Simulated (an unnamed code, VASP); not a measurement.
**Se in VASP and in the unnamed code**

```
Se
1.0
     3.94546    0.00000    0.00000
    -1.97273    3.41687    0.00000
     0.00000    0.00000    5.12099
Se
3
Direct
  0.25754 0.00000 0.33333
  0.00000 0.25754 0.66667
  0.74246 0.74246 0.00000
```

Change from the starting cell: strained cell.

Alike in both runs: functional PBE; k mesh 12 × 12 × 8; occupations gaussian, width 0.01 eV; no spin polarisation.

The unnamed code relaxed the structure, and its values are those at the end. VASP's run is a single point on that final structure, the one shown.

|  | VASP | unnamed code |
| --- | --- | --- |
| version | VASP 6.6.1 | unnamed code |
| potentials or method | VASP PAW PBE potentials, release 64 (Se) | scalar-relativistic, plane waves, PAW |
| plane-wave cutoff (eV) | 500 | 420 |
| valence electrons in the cell | 18 | 48 |

```csv
,VASP,unnamed code,unnamed code less VASP
gap on the k mesh at the Fermi level (eV),0.36,0.37,+0.008
least direct gap on the mesh (eV),0.36,0.37,+0.008
pressure (GPa),4.8,4.7,-0.12
rms of the force components (eV/Å),0.011,0.000,-0.0110
```

VASP's potentials hold 18 valence electrons a cell and the unnamed code's 48, so a difference there can come from the potentials and not from the codes. The unnamed code's warnings: stress scf threshold loose.

How long it took:

|  | VASP | unnamed code |
| --- | --- | --- |
| wall time | not given | 18 s |
| run on | 1 core | 2 threads |
| processor | Intel Xeon 8259CL | Intel Xeon 6975P-C (Granite Rapids) |
| launch command | `mpirun -np 1 vasp_std > vasp.out` | `dft run input.yaml --threads 2 --pin off --max-ram 6144MiB --backend cpu --events-out ev --progress --plain --runs-dir out` |

Each time is that of a single run on a shared host, so it is rough. The unnamed code's time covers its whole relaxation, of 4 steps. The unnamed code was a development build. These times show the scale of the cost.
